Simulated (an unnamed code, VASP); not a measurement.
# PbSe2: VASP beside the unnamed code

The input POSCAR:

```
PbSe2
1.0
    3.9876062982      0.0000000000      0.0000000000
   -1.9938031491      3.4533683546      0.0000000000
    0.0000000000      0.0000000000     11.4787924633
Pb Se
2 4
Direct
    0.3333333333      0.6666666667      0.2500000000
    0.6666666667      0.3333333333      0.7500000000
    0.6666666667      0.3333333333      0.4064328187
    0.6666666667      0.3333333333      0.0935671813
    0.3333333333      0.6666666667      0.9064328187
    0.3333333333      0.6666666667      0.5935671813
```

File INCAR.step1:

```
PREC = Accurate
ENCUT = 520
ISMEAR = -1
SIGMA = 0.03
LREAL = F
LASPH = T
NELM = 80
NBANDS = 35
GGA = PE
ALGO = Normal
EDIFF = 1E-4
LWAVE = T
LCHARG = F
```

File INCAR.step2:

```
PREC = Accurate
ENCUT = 520
EDIFF = 1E-6
ISMEAR = -1
SIGMA = 0.03
LREAL = F
LASPH = T
NELM = 80
ALGO = Normal
ISIF = 2
LWAVE = F
LCHARG = F
METAGGA = R2SCAN
LMIXTAU = T
LUSE_VDW = T
IVDW_NL = 2
BPARAM = 11.95
CPARAM = 0.0093
NBANDS = 35
ISTART = 1
```

The input KPOINTS:

```
regular mesh
0
Gamma
  12 12 4
```

Input for the unnamed code:

```yaml
crystal:
  lattice:
    - [3.9876062982, 0.0, 0.0]
    - [-1.9938031491, 3.4533683546, 0.0]
    - [0.0, 0.0, 11.4787924633]
  atoms:
    - { symbol: Pb, position: [0.3333333333, 0.6666666667, 0.25] }
    - { symbol: Pb, position: [0.6666666667, 0.3333333333, 0.75] }
    - { symbol: Se, position: [0.6666666667, 0.3333333333, 0.4064328187] }
    - { symbol: Se, position: [0.6666666667, 0.3333333333, 0.0935671813] }
    - { symbol: Se, position: [0.3333333333, 0.6666666667, 0.9064328187] }
    - { symbol: Se, position: [0.3333333333, 0.6666666667, 0.5935671813] }
kpoints:
  mp_grid: { grid: [12, 12, 4] }
  band_path:
    path:
      - [0.0, 0.0, 0.0]
      - [0.5, 0.0, 0.0]
      - [0.3333333333, 0.3333333333, 0.0]
      - [0.0, 0.0, 0.5]
      - [0.5, 0.0, 0.5]
      - [0.3333333333, 0.3333333333, 0.5]
    npoints: 1
hamiltonian:
  xc: r2scan
  dispersion: rvv10
scf:
  occupations: { method: fermi_dirac, width: 0.03 }
  n_extra_bands: 5
output:
  forces: true
  stress: true
  eigenvalues: true
  write_density: true
  write_potential: true
  elf: true
  volumetric_format: npy
```

Alike in both runs: task single point; functional r2SCAN; dispersion rVV10; k mesh 12 × 12 × 4; occupations fermi-dirac, width 0.03 eV; no spin polarisation.

|  | VASP | unnamed code |
| --- | --- | --- |
| version | VASP 6.6.1 | unnamed code |
| potentials or method | VASP PAW PBE potentials, release 64 (Pb_d, Se) | plane waves, PAW |
| plane-wave cutoff (eV) | 520 | 500 |
| valence electrons in the cell | 52 | 92 |

|  | VASP | unnamed code | unnamed code less VASP |
| --- | --- | --- | --- |
| pressure (GPa) | 0.5 | 0.3 | -0.23 |
| traceless stress, the component that is largest in VASP (GPa) | -0.21 | -0.22 | -0.007 |
| rms of the force components (eV/Å) | 0.060 | 0.050 | -0.0105 |

VASP's potentials were made for PBE, not for r2SCAN. Atom by atom the forces differ by 0.011 eV/Å (rms over components). VASP's potentials hold 52 valence electrons a cell and the unnamed code's 92, so a difference there can come from the potentials and not from the codes.

Neither program's run includes spin-orbit coupling.

Run times:

|  | VASP | unnamed code |
| --- | --- | --- |
| wall time | not given | 43 s |
| run on | 1 core | 2 threads |
| processor | virtual AMD Turin | Arm Neoverse V2 |
| launch command | `mpirun -np 1 vasp_std > vasp.out` | `dft run input.yaml --threads 2 --pin off --max-ram 2211MiB --backend cpu --events-out ev --progress --plain --runs-dir out` |

Each time is that of a single run on a host shared with other jobs, which can slow it. A time includes anything else that the run computed. The unnamed code was a development build. These times show the scale of the cost.
